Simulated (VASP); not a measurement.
Here is a VASP 6.6.1 calculation.

The input INCAR:

```
  PREC = Accurate
  ENCUT = 500
  EDIFF = 1E-6
  ISMEAR = 0
  SIGMA = 0.1
  LREAL = False
  LASPH = True
  NELM = 120
  ALGO = Normal
  ISIF = 2
  LWAVE = False
  LCHARG = False
  GGA = PE
  NBANDS = 22
  GGA_COMPAT = False
```

The input KPOINTS:

```
regular mesh
0
Gamma
  6 6 4
```

The input POSCAR:

```
Zn2Se
1.0
    3.7895878606      0.0000000000      0.0000000000
   -1.8947939303      3.2818793572      0.0000000000
    0.0000000000      0.0000000000      4.0917476900
Zn Se
2 1
Direct
    0.3333333333      0.6666666667      0.5000000000
    0.6666666667      0.3333333333      0.5000000000
    0.0000000000      0.0000000000      0.0000000000
```

Potentials or basis: VASP PAW PBE potentials, release 64 (Zn, Se).

Launch:

```bash
$ cat potpaw_PBE.64/Zn/POTCAR potpaw_PBE.64/Se/POTCAR > POTCAR
$ mpirun -np 1 vasp_std > vasp.out
```

Problem. Estimate the band gap on the k mesh.

Solution. Zero (bands 15 and 16 overlap by 5.22 eV).

Problem. What does it give for the pressure?

Solution. 16.9 GPa.

Stress tensor (GPa, compression positive):
```
27.16  0.00  0.00
 0.00 27.16  0.00
 0.00  0.00 -3.50
```

Caveat: the k points lie up to 0.38 Å⁻¹ apart, too coarse for converged energies and pressures of a metal.

Run time: the PBE single point behind this (3 atoms in its input) took 23 s on one MPI rank of Intel Xeon 8481C. The host was shared, so the time is rough.
